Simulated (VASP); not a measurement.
Runs of VASP 6.6.1 on CsEu. It takes space group P-6m2 (No. 187, hexagonal). The conventional cell has a = 4.464 Å, b = 4.464 Å, c = 8.009 Å, α = 90.00°, β = 90.00°, γ = 120.00°. Within 5.9 Å of Cs (site symmetry -6m2) lie 6 Cs at 4.46 Å and 6 Eu at 4.76 Å. Eu (site symmetry -6m2) has 6 Eu at 4.46 Å and 6 Cs at 4.76 Å within 5.9 Å. 

```csv
level,gap on the mesh (eV),pressure (GPa),moment (μB)
PBE,none,-0.2,(a)
BLYP,none,(b),7.43
r2SCAN,none,-0.2,7.86
revPBE,none,0.2,7.60
```

Alike in all rows: task single point; potentials or basis VASP PAW PBE potentials, release 64 (Cs_sv, Eu); spin collinear, ferromagnetic start; cell as given; k mesh 6 × 6 × 3; cutoff (eV) 520; smearing methfessel-paxton 0.3 eV.

Q: Estimate the missing entries.

A: (a) 7.51; (b) 0.3.

Caveats: spin-orbit coupling is left out, which moves the levels of the heavy elements; without U or exact exchange the f levels are misplaced, which can close gaps and shift moments and volumes; the PAW data sets were made with another functional, which shifts forces and pressure a little (some runs).

A k mesh can miss the band edges, and the runs leave out spin-orbit coupling on Cs, Eu.

A gap of «none» marks levels without a gap at the run's occupations.

Wall-clock times with 2 atoms in the input: PBE single point, 5.6 min; BLYP single point, 6.2 min; revPBE single point, 8.6 min; r2SCAN single point, 26 min. They ran on one MPI rank of virtual AMD Turin. Launch command: `mpirun -np 1 vasp_std > vasp.out`. This isn't a like-for-like benchmark. The hosts were shared with other jobs.
